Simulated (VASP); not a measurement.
# Pd in VASP: single point with PBEsol

Aim: the single point of Pd with PBEsol.

Everything below comes from runs of VASP 6.6.1. Logs are shortened: lines on timing, memory, paths and dates and some standing lists are left out, and cuts for length are marked.

**1. The cell of the first run**

The cell holds a slab with vacuum, 4 atoms: a = 2.784 Å, b = 2.784 Å, c = 21.943 Å, α = 90.00°, β = 90.00°, γ = 120.00°.

**2. Single point, PBEsol**

The input, INCAR:

```
SYSTEM = Pd
PREC = Accurate
ENCUT = 400
EDIFF = 1E-6
ISMEAR = 1
SIGMA = 0.15
LREAL = .FALSE.
LASPH = .TRUE.
NELM = 120
ALGO = Normal
ISIF = 2
LWAVE = .FALSE.
LCHARG = .TRUE.
LDIPOL = .TRUE.
IDIPOL = 3
DIPOL = 0.5 0.5 0.500
GGA = PS
LELF = .TRUE.
LVHAR = .TRUE.
LVACPOTAV = .TRUE.
NBANDS = 28
GGA_COMPAT = .FALSE.
NELMDL = -8
```

The input, KPOINTS:

```
Automatic mesh
0
G
  7 7 1
  0 0 0
```

The input, POSCAR:

```
Pd
1.0
    2.7836650000      0.0000000000      0.0000000000
   -1.3918330000      2.4107250000      0.0000000000
    0.0000000000      0.0000000000     21.9433395000
Pd
4
Direct
    0.6666666667      0.3333333333      0.4472631205
    0.3333333333      0.6666666667      0.3417893616
    0.6666666667      0.3333333333      0.6582106384
    0.3333333333      0.6666666667      0.5527368795
```

Potentials or basis: VASP PAW PBE potentials, release 64 (Pd).

On the command line:

```bash
> cat potpaw_PBE.64/Pd/POTCAR > POTCAR
> mpirun -np 1 vasp_std > vasp.out
```

OUTCAR:

```text
SYSTEM = Pd
   PREC = Accurate
   ENCUT = 400
   EDIFF = 1E-6
   ISMEAR = 1
   LREAL = .FALSE.
   LASPH = .TRUE.
   NELM = 120
   ISIF = 2
   GGA = PS
   NELMDL = -8

 ion  position               nearest neighbor table
   1  0.667  0.333  0.447-   2 2.82   4 2.82   2 2.82   4 2.82   2 2.82   4 2.82
   2  0.333  0.667  0.342-   1 2.82   1 2.82   1 2.82
   3  0.667  0.333  0.658-   4 2.82   4 2.82   4 2.82
   4  0.333  0.667  0.553-   3 2.82   1 2.82   3 2.82   1 2.82   3 2.82   1 2.82

  LATTYP: Found a hexagonal cell.
 ALAT       =     2.7836650000
 C/A-ratio  =     7.8828952119

  Lattice vectors:

 A1 = (   2.7836650000,   0.0000000000,   0.0000000000)
 A2 = (  -1.3918330000,   2.4107250000,   0.0000000000)
 A3 = (   0.0000000000,   0.0000000000,  21.9433395000)

Analysis of symmetry for initial positions (statically):
=====================================================================
 Subroutine PRICEL returns:
 Original cell was already a primitive cell.

 Routine SETGRP: Setting up the symmetry group for a
 hexagonal supercell.

 Subroutine GETGRP returns: Found 12 space group operations
 (whereof 12 operations were pure point group operations)
 out of a pool of 24 trial point group operations.

The static configuration has the point symmetry D_3d.

Analysis of symmetry for dynamics (positions and initial velocities):
=====================================================================
 Subroutine PRICEL returns:
 Original cell was already a primitive cell.

 Routine SETGRP: Setting up the symmetry group for a
 hexagonal supercell.

 Subroutine GETGRP returns: Found 12 space group operations
 (whereof 12 operations were pure point group operations)
 out of a pool of 24 trial point group operations.

The dynamic configuration has the point symmetry D_3d.

 Subroutine INISYM returns: Found 12 space group operations
 (whereof 12 operations are pure point group operations),
 and found     1 'primitive' translations

----------------------------------------------------------------------------------------

                                     Primitive cell

  volume of cell :     147.2541

  direct lattice vectors                    reciprocal lattice vectors
     2.783665000  0.000000000  0.000000000     0.359238630  0.207406560  0.000000000
[... 74 lines left out ...]
   LREAL  =      F    real-space projection
   EDIFFG = 0.1E-04   stopping-criterion for IOM
   NSW    =      0    number of steps for IOM
   IBRION =     -1    ionic relax: 0-MD 1-quasi-New 2-CG
   NFREE  =      0    steps in history (QN), initial steepest desc. (CG)
   ISIF   =      2    stress and relaxation
   ISYM   =      2    0-nonsym 1-usesym 2-fastsym
   POTIM  = 0.5000    time-step for ionic-motion
   TEBEG  =    0.0;   TEEND  =   0.0 temperature during run
   PSTRESS=    0.0 pullay stress
   NELECT =      40.0000    total number of electrons
   NUPDOWN=      -1.0000    fix difference up-down
   EMIN   =  10.00;   EMAX   =-10.00  energy-range for DOS
   EFERMI =   0.00;   METHOD = LEGACY
   ISMEAR =     1;   SIGMA  =   0.15  broadening in eV -4-tet -1-fermi 0-gaus
   EFERMI_NEDOS =   21; number of points for ismear=-14 and -15
   IALGO  =     38    algorithm
   IMIX   =      4    mixing-type and parameters
     AMIX     =   0.40;   BMIX     =  1.00
     AMIX_MAG =   1.60;   BMIX_MAG =  1.00
  volume/ion in A,a.u.               =      36.81       248.43
  Fermi-wavevector in a.u.,A,eV,Ry     =   1.060244  2.003570 15.294537  1.124117
  Thomas-Fermi vector in A             =   2.195618
   LORBIT       =      0    0 simple, 1 ext, 2 COOP (PROOUT), +10 PAW based schemes
   GGA     = PS    functional components
   LHFCALC =     F    Hartree Fock is set to
   AEXX    =    0.0000 exact exchange contribution
   IVDW    =     0    specifies the selected vdW correction
   LEPSILON=     F    determine dielectric tensor
   LRPA    =     F    only Hartree local field effects (RPA)
 non-spin polarized calculation
 Methfessel and Paxton  Order N= 1 SIGMA  =   0.15
  energy-cutoff  :      400.00
  volume of cell :      147.25
 maximum number of plane-waves:      2707
 NGX is ok and might be reduce to    18

 dipolmoment           0.000000      0.000000     -0.000000 electrons x Angstroem

 number of electron      39.9999972 magnetization

 dipolmoment           0.000000      0.000000      0.000000 electrons x Angstroem

 Free energy of the ion-electron system (eV)
  ---------------------------------------------------
  ext. energy  EPLUGINS =         0.00000000
  ---------------------------------------------------
  free energy    TOTEN  =       -22.25955650 eV

  energy without entropy =      -22.22154826  energy(sigma->0) =      -22.24688709

 E-fermi :   0.5873     XC(G=0):  -6.2428

 val. band max:        0.5506434141   @ k =   0.2857   0.0000   0.0000
 cond. band min:       0.5912807803   @ k =   0.2857   0.2857   0.0000
 fundamental gap:      0.0406373662
 Fermi energy:         0.5872659279

 k-point     1 :       0.0000    0.0000    0.0000
  band No.  band energies     occupation
      1      -5.8002      2.00000
      2      -4.7970      2.00000
      3      -4.1977      2.00000
      4      -4.1094      2.00000
      5      -2.1106      2.00000
      6      -1.9449      2.00000
[... 237 lines left out ...]
     27       9.2148      0.00000
     28       9.5972      0.00000

------------------------ aborting loop because EDIFF is reached ----------------------------------------

  FORCE on cell =-STRESS in cart. coord.  units (eV):
  Direction    XX          YY          ZZ          XY          YZ          ZX
  --------------------------------------------------------------------------------------
  -------------------------------------------------------------------------------------
  Total       -6.4193485     -6.4193506     -2.9902319      0.0000013      0.0000000     -0.0000000
  in kB      -69.8448151    -69.8448380    -32.5347961      0.0000145      0.0000000     -0.0000000
  external PRESSURE =     -57.4081497 kB  Pullay stress =       0.0000000 kB

 VOLUME and BASIS-vectors are now :
 -----------------------------------------------------------------------------
  energy-cutoff  :      400.00
  volume of cell :      147.25
      direct lattice vectors                 reciprocal lattice vectors
     2.783665000  0.000000000  0.000000000     0.359238630  0.207406560  0.000000000
    -1.391833000  2.410725000  0.000000000     0.000000000  0.414812971  0.000000000
     0.000000000  0.000000000 21.943339500     0.000000000  0.000000000  0.045571915

 POSITION                                       TOTAL-FORCE (eV/Angst)
 -----------------------------------------------------------------------------------
      1.39183      0.80357      9.81445        -0.000000      0.000000      0.115541
     -0.00000      1.60715      7.50000         0.000000     -0.000000      0.365067
      1.39183      0.80357     14.44334        -0.000000      0.000000     -0.365067
     -0.00000      1.60715     12.12889         0.000000     -0.000000     -0.115541
 -----------------------------------------------------------------------------------
    total drift:                               -0.000000      0.000000      0.000000

  FREE ENERGIE OF THE ION-ELECTRON SYSTEM (eV)
  ---------------------------------------------------
  free  energy   TOTEN  =       -22.2595565036 eV

  energy  without entropy=      -22.2215482577  energy(sigma->0) =      -22.24688709

 vacuum level on the upper side and lower side of the slab         5.984         5.984
```

Run time: 42 s. Hardware: 1 thread of Intel Xeon (Emerald Rapids), shared host; peak memory 0.2 GiB.

What came out:

| Property | Result |
| --- | --- |
| Free energy | -22.2596 eV |
| Largest force | 0.365 eV/Å |
| Band gap on the k mesh | zero (bands 20 and 21 overlap by 0.53 eV) |

Forces on the atoms (eV/Å):
```
Pd   0.000  0.000  0.116
Pd   0.000  0.000  0.365
Pd   0.000  0.000 -0.365
Pd   0.000  0.000 -0.116
```

Caveat: the k points lie up to 0.37 Å⁻¹ apart, too coarse for converged energies and pressures of a metal; the PAW data sets were made with another functional, which shifts forces and pressure a little.

The gap in the log of VASP goes by the Fermi energy; the results here count the filled bands.